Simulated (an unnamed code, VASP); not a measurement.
## NaMgBr3: VASP beside the unnamed code

```
Na Mg Br
1.0
     5.31395    0.00000    0.00000
     0.00000    5.31395    0.00000
     0.00000    0.00000    5.31395
Na Mg Br
1 1 3
Direct
  0.00000 0.00000 0.00000
  0.50000 0.50000 0.50000
  0.50000 0.50000 0.00000
  0.50000 0.00000 0.50000
  0.00000 0.50000 0.50000
```

Alike in both runs: task single point; functional PBE; k mesh 4 × 4 × 4; no spin polarisation.

|  | VASP | unnamed code |
| --- | --- | --- |
| version | VASP 6.6.1 | unnamed code |
| potentials or method | VASP PAW PBE potentials, release 64 (Na_pv, Mg, Br) | plane waves, PAW |
| plane-wave cutoff (eV) | 520 | 420 |
| occupations | gaussian, width 0.01 eV | fixed |
| valence electrons in the cell | 30 | 40 |

|  | VASP | unnamed code | unnamed code less VASP |
| --- | --- | --- | --- |
| gap on the k mesh at the Fermi level (eV) | 2.73 | 2.75 | +0.021 |
| pressure (GPa) | -0.1 | 0.0 | +0.07 |

VASP's potentials hold 30 valence electrons a cell and the unnamed code's 40, so a difference there can come from the potentials and not from the codes.

Cost of the runs:

|  | VASP | unnamed code |
| --- | --- | --- |
| wall time | not given | 1.2 s |
| run on | 1 core | 2 threads |
| processor | Intel Xeon Platinum 8488C (Sapphire Rapids) | Arm Neoverse V1 |
| launch command | `mpirun -np 1 vasp_std > vasp.out` | `dft run input.yaml --threads 2 --pin off --max-ram 3686MiB --backend cpu --events-out ev --progress --plain --runs-dir out` |

Each run was timed once on a host shared with other jobs, which can slow it. A time includes anything else that the run computed. The unnamed code was a development build. These times show the scale of the cost.
